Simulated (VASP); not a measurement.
# HfH in VASP: a series of runs

HfH is run at these levels: PBE; tasks: single point, relaxation of cell and atoms.

Everything below comes from runs of VASP 6.6.1. Logs are shortened: lines on timing, memory, paths and dates and some standing lists are left out, and cuts for length are marked.

### Step 1. The cell of the first run

It takes space group Fm-3m (No. 225, cubic). Conventional cell: a = 4.543 Å, b = 4.543 Å, c = 4.543 Å, α = 90.00°, β = 90.00°, γ = 90.00°. Hf (site symmetry m-3m) has 6 H at 2.27 Å within 3.0 Å. Within 3.0 Å of H (site symmetry m-3m) lie 6 Hf at 2.27 Å.

### Step 2. Single point, PBE

The input, INCAR:

```
ALGO = Fast
EDIFF = 1E-7
ENCUT = 520
GGA = PE
ISIF = 2
ISMEAR = 0
LASPH = T
LCHARG = T
LELF = T
LREAL = F
LVHAR = T
LWAVE = F
NBANDS = 19
NELM = 100
PREC = Accurate
SIGMA = 0.2
```

The input, KPOINTS:

```
k-points
0
Gamma
  8 8 8
```

The input, POSCAR:

```
HfH
1.0
    0.0000000000      2.2715858889      2.2715858889
    2.2715858889      2.2715858889      0.0000000000
   -2.2715858889      4.5431717777     -2.2715858889
Hf H
2 2
Direct
    0.5000000000      0.5000000000      0.5000000000
    1.0000000000      0.0000000000      1.0000000000
    0.7500000000      0.7500000000      0.7500000000
    0.2500000000      0.2500000000      0.2500000000
```

Potentials or basis: VASP PAW PBE potentials, release 64 (Hf_pv, H).

On the command line:

```console
> cat potpaw_PBE.64/Hf_pv/POTCAR potpaw_PBE.64/H/POTCAR > POTCAR
> mpirun -np 1 vasp_std > vasp.out
```

OUTCAR:

```text
EDIFF = 1E-7
   ENCUT = 520
   GGA = PE
   ISIF = 2
   ISMEAR = 0
   LASPH = T
   LREAL = F
   NELM = 100
   PREC = Accurate

 ion  position               nearest neighbor table
   1  0.500  0.500  0.500-   3 2.27   4 2.27   4 2.27   4 2.27   3 2.27   3 2.27   2 3.21   2 3.21
                             2 3.21   2 3.21   2 3.21   2 3.21
   2  0.000  0.000  0.000-   3 2.27   4 2.27   3 2.27   3 2.27   4 2.27   4 2.27   1 3.21   1 3.21
                             1 3.21   1 3.21   1 3.21   1 3.21
   3  0.750  0.750  0.750-   1 2.27   2 2.27   1 2.27   1 2.27   2 2.27   2 2.27
   4  0.250  0.250  0.250-   1 2.27   2 2.27   2 2.27   2 2.27   1 2.27   1 2.27

  LATTYP: Found a trigonal (rhomboedric) cell.
 ALAT       =     5.5642263347
 COS(alpha) =     0.8333333333

  Lattice vectors:

 A1 = (  -2.2715858889,   2.2715858888,  -4.5431717778)
 A2 = (  -4.5431717778,   2.2715858888,  -2.2715858889)
 A3 = (  -2.2715858889,   4.5431717777,  -2.2715858889)

Analysis of symmetry for initial positions (statically):
=====================================================================
 Subroutine PRICEL returns following result:

  LATTYP: Found a face centered cubic cell.
 ALAT       =     4.5431717777

  Lattice vectors:

 A1 = (   0.0000000000,  -2.2715858889,   2.2715858889)
 A2 = (  -2.2715858889,  -0.0000000000,   2.2715858889)
 A3 = (  -2.2715858889,  -2.2715858889,   0.0000000000)

   2 primitive cells build up your supercell.

 Routine SETGRP: Setting up the symmetry group for a
 trigonal (rhombohedral) supercell.

 Subroutine GETGRP returns: Found 12 space group operations
 (whereof 12 operations were pure point group operations)
 out of a pool of 12 trial point group operations.

The static configuration has the point symmetry D_3d.

Analysis of symmetry for dynamics (positions and initial velocities):
=====================================================================
 Subroutine PRICEL returns following result:

  LATTYP: Found a face centered cubic cell.
 ALAT       =     4.5431717777

  Lattice vectors:

 A1 = (   0.0000000000,  -2.2715858889,   2.2715858889)
 A2 = (  -2.2715858889,  -0.0000000000,   2.2715858889)
 A3 = (  -2.2715858889,  -2.2715858889,   0.0000000000)

   2 primitive cells build up your supercell.

 Routine SETGRP: Setting up the symmetry group for a
 trigonal (rhombohedral) supercell.

 Subroutine GETGRP returns: Found 12 space group operations
 (whereof 12 operations were pure point group operations)
 out of a pool of 12 trial point group operations.

The dynamic configuration has the point symmetry D_3d.

 Subroutine INISYM returns: Found 12 space group operations
 (whereof 12 operations are pure point group operations),
 and found     2 'primitive' translations

----------------------------------------------------------------------------------------

                                     Primitive cell

  volume of cell :      23.4432

  direct lattice vectors                    reciprocal lattice vectors
     0.000000000 -2.271585889  2.271585889     0.220110541 -0.220110541  0.220110541
    -2.271585889 -0.000000000  2.271585889    -0.220110541  0.220110541  0.220110541
    -2.271585889 -2.271585889  0.000000000    -0.220110541 -0.220110541 -0.220110541

  length of vectors
     3.212507572  3.212507572  3.212507572     0.381242641  0.381242641  0.381242641

  position of ions in fractional coordinates (direct lattice)
     0.000000000  1.000000000  0.000000000
     0.500000000  0.500000000  0.500000000

  ion indices of the primitive-cell ions
   primitive index   ion index
                 1           1
                 2           3

----------------------------------------------------------------------------------------

 KPOINTS: k-points

Automatic generation of k-mesh.
 Grid dimensions read from file:
 generate k-points for:    8    8    8

 Generating k-lattice:

  Cartesian coordinates                     Fractional coordinates (reciprocal lattice)
    -0.013756909  0.013756909  0.041270727     0.125000000  0.000000000 -0.000000000
     0.041270727  0.013756909 -0.013756909     0.000000000  0.125000000 -0.000000000
    -0.013756909  0.013756909 -0.013756909     0.000000000  0.000000000  0.125000000

  Length of vectors
     0.045626505  0.045626505  0.023827665

  Shift w.r.t. Gamma in fractional coordinates (k-lattice)
     0.000000000  0.000000000  0.000000000

 Subroutine IBZKPT returns following result:
 ===========================================

 Found     65 irreducible k-points:

 Following reciprocal coordinates:
            Coordinates               Weight
  0.000000  0.000000  0.000000      1.000000
  0.125000  0.000000  0.000000      6.000000
  0.250000  0.000000  0.000000      6.000000
  0.375000  0.000000  0.000000      6.000000
  0.500000  0.000000  0.000000      3.000000
  0.125000  0.125000  0.000000      6.000000
[... 16 lines left out ...]
  0.250000  0.000000  0.125000      6.000000
  0.375000  0.000000  0.125000      6.000000
 [... further k-points ...]
   k-points           NKPTS =     65   k-points in BZ     NKDIM =     65   number of bands    NBANDS=     19
   number of dos      NEDOS =    301   number of ions     NIONS =      4
   total plane-waves  NPLWV =  24192
   dimension x,y,z NGX =    24 NGY =   24 NGZ =   42
   dimension x,y,z NGXF=    48 NGYF=   48 NGZF=   84
   ions per type =               2   2
   NGX,Y,Z   is equivalent  to a cutoff of  12.42, 12.42, 12.55 a.u.
   NGXF,Y,Z  is equivalent  to a cutoff of  24.84, 24.84, 25.10 a.u.
 SYSTEM =  unknown system
   PREC   = accura    normal or accurate (medium, high low for compatibility)
   ISTART =      0    job   : 0-new  1-cont  2-samecut
   ICHARG =      2    charge: 1-file 2-atom 10-const
   ISPIN  =      1    spin polarized calculation?
   LNONCOLLINEAR =      F non collinear calculations
   LSORBIT =      F    spin-orbit coupling
   LASPH  =      T    aspherical Exc in radial PAW
   ENCUT  =  520.0 eV  38.22 Ry    6.18 a.u.   5.97  5.97 10.35*2*pi/ulx,y,z
   NELM   =    100;   NELMIN=  2; NELMDL= -5     # of ELM steps
   EDIFF  = 0.1E-06   stopping-criterion for ELM
   LREAL  =      F    real-space projection
   EDIFFG = 0.1E-05   stopping-criterion for IOM
   NSW    =      0    number of steps for IOM
   IBRION =     -1    ionic relax: 0-MD 1-quasi-New 2-CG
   NFREE  =      0    steps in history (QN), initial steepest desc. (CG)
   ISIF   =      2    stress and relaxation
   ISYM   =      2    0-nonsym 1-usesym 2-fastsym
   POTIM  = 0.5000    time-step for ionic-motion
   TEBEG  =    0.0;   TEEND  =   0.0 temperature during run
   PSTRESS=    0.0 pullay stress
   NELECT =      22.0000    total number of electrons
   NUPDOWN=      -1.0000    fix difference up-down
   EMIN   =  10.00;   EMAX   =-10.00  energy-range for DOS
   EFERMI =   0.00;   METHOD = LEGACY
   ISMEAR =     0;   SIGMA  =   0.20  broadening in eV -4-tet -1-fermi 0-gaus
   EFERMI_NEDOS =   21; number of points for ismear=-14 and -15
   IALGO  =     68    algorithm
   IMIX   =      4    mixing-type and parameters
     AMIX     =   0.40;   BMIX     =  1.00
     AMIX_MAG =   1.60;   BMIX_MAG =  1.00
  volume/ion in A,a.u.               =      11.72        79.10
  Fermi-wavevector in a.u.,A,eV,Ry     =   1.272135  2.403987 22.018685  1.618328
  Thomas-Fermi vector in A             =   2.405030
   LORBIT       =      0    0 simple, 1 ext, 2 COOP (PROOUT), +10 PAW based schemes
   GGA     = PE    functional components
   LHFCALC =     F    Hartree Fock is set to
   AEXX    =    0.0000 exact exchange contribution
   IVDW    =     0    specifies the selected vdW correction
   LEPSILON=     F    determine dielectric tensor
   LRPA    =     F    only Hartree local field effects (RPA)
 non-spin polarized calculation
 RMM-DIIS sequential band-by-band and
 Gauss-broadening in eV      SIGMA  =   0.20
  energy-cutoff  :      520.00
  volume of cell :       46.89
 maximum number of plane-waves:      1286
   NGX = 11   NGY = 11   NGZ = 21

 number of electron      22.0000002 magnetization

 Free energy of the ion-electron system (eV)
  ---------------------------------------------------
  ext. energy  EPLUGINS =         0.00000000
  ---------------------------------------------------
  free energy    TOTEN  =       -27.61468488 eV

  energy without entropy =      -27.56821728  energy(sigma->0) =      -27.59145108

 E-fermi :   5.2498     XC(G=0): -11.5956

 val. band max:        5.2111449799   @ k =  -0.3750   0.0000   0.2500
 cond. band min:       5.2812414872   @ k =   0.5000   0.0000   0.1250
 fundamental gap:      0.0700965074
 Fermi energy:         5.2497856178

 k-point     1 :       0.0000    0.0000    0.0000
  band No.  band energies     occupation
      1     -25.6784      2.00000
      2     -25.0270      2.00000
      3     -25.0270      2.00000
      4     -24.9353      2.00000
      5     -24.9333      2.00000
      6     -24.9333      2.00000
[... 11 lines left out ...]
     18      12.1978      0.00000
     19      12.2866      0.00000

 k-point     2 :       0.1250    0.0000    0.0000
  band No.  band energies     occupation
      1     -25.6373      2.00000
      2     -25.1054      2.00000
      3     -25.0428      2.00000
      4     -25.0262      2.00000
      5     -24.9562      2.00000
      6     -24.9518      2.00000
[... 11 lines left out ...]
     18      10.8531      0.00000
     19      11.5438      0.00000

 k-point     3 :       0.2500    0.0000    0.0000
  band No.  band energies     occupation
      1     -25.5262      2.00000
      2     -25.2910      2.00000
      3     -25.2432      2.00000
      4     -25.0790      2.00000
      5     -25.0128      2.00000
      6     -25.0035      2.00000
[... 434 lines left out ...]
      1     -25.5464      2.00000
      2     -25.2722      2.00000
      3     -25.2641      2.00000
      4     -25.0989      2.00000
      5     -24.9925      2.00000
      6     -24.9792      2.00000
[... 11 lines left out ...]
     18      10.6829      0.00000
     19      10.8334      0.00000

 k-point    24 :       0.3750    0.0000    0.1250
  band No.  band energies     occupation
      1     -25.4921      2.00000
      2     -25.4873      2.00000
      3     -25.3597      2.00000
      4     -25.1376      2.00000
      5     -25.0499      2.00000
      6     -25.0457      2.00000
[... 11 lines left out ...]
     18      10.7936      0.00000
     19      11.4455      0.00000

 [... further k-points ...]

------------------------ aborting loop because EDIFF is reached ----------------------------------------

  FORCE on cell =-STRESS in cart. coord.  units (eV):
  Direction    XX          YY          ZZ          XY          YZ          ZX
  --------------------------------------------------------------------------------------
  -------------------------------------------------------------------------------------
  Total       -0.1887887     -0.1887887     -0.1887887     -0.0310993     -0.0310993      0.0310993
  in kB       -6.4511798     -6.4511798     -6.4511798     -1.0627074     -1.0627074      1.0627074
  external PRESSURE =      -6.4511798 kB  Pullay stress =       0.0000000 kB

 VOLUME and BASIS-vectors are now :
 -----------------------------------------------------------------------------
  energy-cutoff  :      520.00
  volume of cell :       46.89
      direct lattice vectors                 reciprocal lattice vectors
     0.000000000  2.271585889  2.271585889    -0.110055271  0.110055271  0.330165812
     2.271585889  2.271585889  0.000000000     0.330165812  0.110055271 -0.110055271
    -2.271585889  4.543171778 -2.271585889    -0.110055271  0.110055271 -0.110055271

 POSITION                                       TOTAL-FORCE (eV/Angst)
 -----------------------------------------------------------------------------------
      0.00000      4.54317      0.00000         0.000000      0.000000     -0.000000
      0.00000      0.00000      0.00000         0.000000     -0.000000      0.000000
      0.00000      6.81476      0.00000         0.000000      0.000000      0.000000
      0.00000      2.27159      0.00000        -0.000000     -0.000000      0.000000
 -----------------------------------------------------------------------------------
    total drift:                                0.000000     -0.000000     -0.000000

  FREE ENERGIE OF THE ION-ELECTRON SYSTEM (eV)
  ---------------------------------------------------
  free  energy   TOTEN  =       -27.6146848777 eV

  energy  without entropy=      -27.5682172845  energy(sigma->0) =      -27.59145108
```

Wall time 2.3 min (1 thread of Oxide Virtual Turin-like, shared host); peak memory 0.16 GiB.

The run converged, but its numbers aren't listed here, since they failed a check.

Caveat: the result breaks the symmetry of the cell; spin-orbit coupling is left out, which moves the levels of the heavy elements.

### Step 3. Single point, PBE

The input, INCAR:

```
SYSTEM = HfH
ALGO = Normal
EDIFF = 1E-6
ENCUT = 520
GGA = PE
ISIF = 2
ISMEAR = 0
LASPH = .TRUE.
LCHARG = .FALSE.
LREAL = .FALSE.
LWAVE = .FALSE.
NBANDS = 12
NELM = 100
PREC = Accurate
SIGMA = 0.1
```

The input, KPOINTS:

```
k-points
0
G
  22 22 22
  0 0 0
```

The input, POSCAR:

```
HfH
1.0
    0.0000000000      2.2715858889      2.2715858889
    2.2715858889      0.0000000000      2.2715858889
    2.2715858889      2.2715858889      0.0000000000
Hf H
1 1
Direct
    0.0000000000      0.0000000000      0.0000000000
    0.5000000000      0.5000000000      0.5000000000
```

Potentials or basis: VASP PAW PBE potentials, release 64 (Hf_pv, H).

On the command line:

```console
> cat potpaw_PBE.64/Hf_pv/POTCAR potpaw_PBE.64/H/POTCAR > POTCAR
> mpirun -np 1 vasp_std > vasp.out
```

OUTCAR:

```text
SYSTEM = HfH
   EDIFF = 1E-6
   ENCUT = 520
   GGA = PE
   ISIF = 2
   ISMEAR = 0
   LASPH = .TRUE.
   LREAL = .FALSE.
   NELM = 100
   PREC = Accurate

 ion  position               nearest neighbor table
   1  0.000  0.000  0.000-   2 2.27   2 2.27   2 2.27   2 2.27   2 2.27   2 2.27
   2  0.500  0.500  0.500-   1 2.27   1 2.27   1 2.27   1 2.27   1 2.27   1 2.27

  LATTYP: Found a face centered cubic cell.
 ALAT       =     4.5431717778

  Lattice vectors:

[... 548 lines left out ...]

  FORCE on cell =-STRESS in cart. coord.  units (eV):
  Direction    XX          YY          ZZ          XY          YZ          ZX
  --------------------------------------------------------------------------------------
  -------------------------------------------------------------------------------------
  Total       -0.1049260     -0.1049260     -0.1049260      0.0000000      0.0000000     -0.0000000
  in kB       -7.1709447     -7.1709447     -7.1709447      0.0000000      0.0000000     -0.0000000
  external PRESSURE =      -7.1709447 kB  Pullay stress =       0.0000000 kB

 VOLUME and BASIS-vectors are now :
 -----------------------------------------------------------------------------
  energy-cutoff  :      520.00
  volume of cell :       23.44
      direct lattice vectors                 reciprocal lattice vectors
     0.000000000  2.271585889  2.271585889    -0.220110541  0.220110541  0.220110541
     2.271585889  0.000000000  2.271585889     0.220110541 -0.220110541  0.220110541
     2.271585889  2.271585889  0.000000000     0.220110541  0.220110541 -0.220110541

 POSITION                                       TOTAL-FORCE (eV/Angst)
 -----------------------------------------------------------------------------------
      0.00000      0.00000      0.00000         0.000000      0.000000      0.000000
      2.27159      2.27159      2.27159         0.000000     -0.000000     -0.000000
 -----------------------------------------------------------------------------------
    total drift:                                0.000000     -0.000000     -0.000000

  FREE ENERGIE OF THE ION-ELECTRON SYSTEM (eV)
  ---------------------------------------------------
  free  energy   TOTEN  =       -13.7871832690 eV

  energy  without entropy=      -13.7799436551  energy(sigma->0) =      -13.78356346
```

OSZICAR:

```text
N       E                     dE             d eps       ncg     rms          rms(c)
DAV:   1     0.141922339466E+02    0.14192E+02   -0.58324E+03  7896   0.812E+02
DAV:   2    -0.137873299120E+02   -0.27980E+02   -0.26979E+02  9596   0.169E+02
DAV:   3    -0.144405957445E+02   -0.65327E+00   -0.64745E+00  9992   0.178E+01
DAV:   4    -0.144429275311E+02   -0.23318E-02   -0.23307E-02  8876   0.130E+00
DAV:   5    -0.144429389170E+02   -0.11386E-04   -0.11385E-04  9800   0.791E-02    0.459E+01
DAV:   6    -0.139052228864E+02    0.53772E+00   -0.40058E-01  8672   0.487E+00    0.285E+01
DAV:   7    -0.138094451589E+02    0.95778E-01   -0.51261E-01  9132   0.555E+00    0.287E+00
DAV:   8    -0.137871783885E+02    0.22267E-01   -0.76122E-02  8544   0.219E+00    0.669E-01
DAV:   9    -0.137871692962E+02    0.90923E-05   -0.32658E-03  9572   0.421E-01    0.200E-01
DAV:  10    -0.137871794447E+02   -0.10148E-04   -0.11947E-04  9168   0.804E-02    0.150E-01
DAV:  11    -0.137871835586E+02   -0.41139E-05   -0.11052E-05  9360   0.280E-02    0.709E-03
DAV:  12    -0.137871832690E+02    0.28955E-06   -0.46837E-07  6172   0.597E-03
   1 F= -.13787183E+02 E0= -.13783563E+02  d E =-.723961E-02
```

Run time: 68 s. Hardware: 1 thread of Oxide Virtual Turin-like, shared host; peak memory 0.18 GiB.

What came out:

```yaml
Free_energy: -13.7872 eV
Pressure: -0.7 GPa
Band_gap_on_the_k_mesh: zero (an odd number of electrons rules out a gap without spin polarisation)
```

Levels at points of the mesh, in eV from the Fermi level:
| k point | band 2 | band 3 | band 4 | band 5 | band 6 | band 7 | band 8 | band 9 |
| --- | --- | --- | --- | --- | --- | --- | --- | --- |
| (0.00, 0.00, 0.00) | -30.16 | -30.16 | -9.84 | 1.17 | 1.17 | 1.17 | 3.71 | 3.71 |
| (0.50, 0.00, 0.00) | -30.25 | -30.25 | -4.94 | -4.05 | 0.58 | 0.58 | 5.79 | 5.79 |
| (0.50, 0.50, 0.00) | -30.42 | -30.42 | -7.28 | -2.20 | 1.56 | 5.73 | 6.53 | 6.53 |

Caveat: spin-orbit coupling is left out, which moves the levels of the heavy elements; an odd number of electrons without spin polarisation forces a metal; a magnetic or distorted state may lie lower.

### Step 4. Single point, PBE

The input, INCAR:

```
SYSTEM = HfH
ALGO = Fast ; EDIFF = 1E-6
ENCUT = 520 ; GGA = PE
ISIF = 2 ; ISMEAR = 0
LASPH = .True. ; LCHARG = .True.
LELF = .True. ; LREAL = .False.
LVHAR = .True. ; LWAVE = .False.
NBANDS = 19 ; NELM = 100
PREC = Accurate ; SIGMA = 0.2
```

The input, KPOINTS:

```
k-points
0
Gamma
  8 8 8
  0 0 0
```

The input, POSCAR:

```
HfH
1.0
   -0.0004720087      2.2734407006      2.2705875185
    2.2673798261      2.2737397822     -0.0007894463
   -2.2719676800      4.5528407155     -2.2763680660
Hf H
2 2
Direct
    0.5000145385      0.5000201959      0.5000004832
    0.9999856091     -0.0000106797      1.0000007494
    0.7499140332      0.7500043767      0.7500730020
    0.2500858192      0.2499861070      0.2499257652
```

On the command line:

```console
> cat potpaw_PBE.64/Hf_pv/POTCAR potpaw_PBE.64/H/POTCAR > POTCAR
> mpirun -np 1 vasp_std > vasp.out
```

It took 4.4 min on 1 thread of Oxide Virtual Turin-like, shared host; peak memory 0.29 GiB.

The run converged. Its results:

- Free energy: -27.6146 eV
- Pressure: -0.7 GPa
- Band gap on the k mesh: zero (bands 11 and 12 overlap by 2.03 eV)

Stress tensor (GPa, compression positive):
```
-0.60  0.01  0.03
 0.01 -0.79  0.03
 0.03  0.03 -0.71
```

Levels at points of the mesh, in eV from the Fermi level:
```csv
k point,band 8,band 9,band 10,band 11,band 12,band 13,band 14,band 15
"(0.00, 0.00, 0.00)",-4.97,-4.07,0.55,0.57,1.12,1.15,1.17,3.66
"(0.50, 0.00, 0.00)",-6.34,-2.14,-2.14,-0.19,-0.19,2.28,2.28,4.96
"(0.00, 0.50, 0.00)",-6.34,-2.14,-2.14,-0.18,-0.18,2.28,2.28,4.95
"(0.50, 0.50, 0.00)",-4.96,-4.07,-2.22,0.53,0.57,1.51,5.71,5.76
"(0.00, 0.00, 0.50)",-8.14,-0.84,-0.83,1.29,1.29,1.31,1.31,3.63
"(0.50, 0.00, 0.50)",-4.96,-4.07,-2.22,0.53,0.57,1.53,5.71,5.75
"(0.00, 0.50, 0.50)",-4.96,-4.07,-2.23,0.55,0.56,1.56,5.70,5.74
"(0.50, 0.50, 0.50)",-6.34,-2.14,-2.14,-0.19,-0.19,2.29,2.29,4.97
```

Caveat: spin-orbit coupling is left out, which moves the levels of the heavy elements.

[end of part 1 of 2]

The gap in the log of VASP goes by the Fermi energy; the results here count the filled bands.